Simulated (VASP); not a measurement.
Runs of VASP 6.6.1 on GaCuSe2. The structure is that of space group I-42d (No. 122), or close to it. The cells are those of the table. 

```tsv
cell	gap on the mesh (eV)	pressure (GPa)	largest force (eV/Å)
a = 6.657 Å, angles 131.2, 131.2, 71.6°, 8 atoms	0.47	(a)	0.54
a = 6.704 Å, angles 131.2, 131.2, 71.6°, 8 atoms	(b)	2.6	0.50
a = 6.796 Å, angles 131.2, 131.2, 71.6°, 8 atoms	0.18	-0.5	0.41
a = 6.750 Å, angles 131.2, 131.2, 71.6°, 8 atoms	0.27	(c)	0.45
```

Alike in all rows: task single point; level PBEsol; potentials or basis VASP PAW PBE potentials, release 64 (Se, Ga_d, Cu); no spin polarisation; k mesh 7 × 7 × 7; cutoff (eV) 520; smearing fermi-dirac 0.05 eV.

Q: Fill in the values left out.

A: (a) 4.4; (b) 0.37; (c) 1.0.

Caveats: semilocal functionals underestimate gaps, and a narrow one can read as zero; the PAW data sets were made with another functional, which shifts forces and pressure a little; the cell stands under pressure (at least some runs).

A k mesh can miss the band edges, and the runs leave out spin-orbit coupling on Ga, Se.

Timing: 4 timed runs behind this (PBEsol single point; inputs of 8 atoms) took 11 to 16 min of wall time each, on one MPI rank of Intel Xeon 8481C or virtual AMD Turin. Launch command: `mpirun -np 1 vasp_std > vasp.out`. The hosts were shared with other jobs.
